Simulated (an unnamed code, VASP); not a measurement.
# One calculation of Pt, two programs

The input INCAR:

```
SYSTEM = Pt
  ALGO = Normal
  EDIFF = 1E-7
  EDIFFG = -0.005
  ENCUT = 500
  GGA = PE
  GGA_COMPAT = .FALSE.
  IBRION = 2
  ISIF = 3
  ISMEAR = -1
  LASPH = .TRUE.
  LCHARG = .FALSE.
  LREAL = .FALSE.
  LWAVE = .FALSE.
  NELM = 120
  NELMIN = 4
  NSW = 60
  PREC = Accurate
  SIGMA = 0.05
```

Contents of KPOINTS:

```
k-points
0
G
  16 16 16
  0 0 0
```

Contents of POSCAR:

```
Pt
1.0
   -2.4476802092      2.4476802092      1.3462241151
    2.4476802092     -2.4476802092      1.3462241151
    2.4476802092      2.4476802092     -1.3462241151
Pt
2
Direct
   -0.3750000000     -0.1250000000     -0.2500000000
    0.3750000000      0.1250000000      0.2500000000
```

Input for the unnamed code:

```yaml
crystal:
  lattice:
    - [-2.4476802092, 2.4476802092, 1.3462241151]
    - [2.4476802092, -2.4476802092, 1.3462241151]
    - [2.4476802092, 2.4476802092, -1.3462241151]
  atoms:
    - { symbol: Pt, position: [-0.375, -0.125, -0.25] }
    - { symbol: Pt, position: [0.375, 0.125, 0.25] }
kpoints:
  mp_grid: { grid: [16, 16, 16] }
scf:
  occupations: { method: fermi_dirac, width: 0.05 }
hamiltonian:
  xc: pbe
  pseudopotentials: { kind: paw }
output:
  forces: true
  stress: true
relax:
  f_tol: 0.005
  max_steps: 40
  cell: {}
```

Alike in both runs: task relaxation of cell and atoms; functional PBE; k mesh 16 × 16 × 16; occupations fermi-dirac, width 0.05 eV; no spin polarisation.

|  | VASP | unnamed code |
| --- | --- | --- |
| version | VASP 6.6.1 | unnamed code |
| potentials or method | VASP PAW PBE potentials, release 64 (Pt) | PAW with the unnamed code's default frozen-core files, scalar-relativistic |
| plane-wave cutoff (eV) | 500 | 420 |
| valence electrons in the cell | 20 | 36 |

VASP gave:

| Item | Value |
| --- | --- |
| relaxed volume (Å³/atom) | 17.12 |
| relaxed length of the cell vector where the two differ most in proportion (Å) | 3.804 |

Problem. What did the unnamed code give for the same quantities?

Solution. Relaxed volume (Å³/atom): 17.16; relaxed length of the cell vector where the two differ most in proportion (Å): 3.807.

VASP's potentials hold 20 valence electrons a cell and the unnamed code's 36, so a difference there can come from the potentials and not from the codes.

Neither program's run includes spin-orbit coupling.

Time and hardware:

|  | unnamed code | VASP |
| --- | --- | --- |
| wall time | 27 s | not given |
| run on | 1 thread | 1 core |
| processor | Intel Xeon 6975P-C (Granite Rapids) | virtual AMD Turin |
| launch command | `dft run input.yaml --threads 1 --pin off --max-ram 2048MiB --backend cpu --events-out ev --progress --plain --runs-dir out` | `mpirun -np 1 vasp_std > vasp.out` |

Each time is that of a single run on a host shared with other jobs, which can slow it. The unnamed code's time covers its whole relaxation, of 6 steps. The unnamed code was a development build. These times show the scale of the cost.
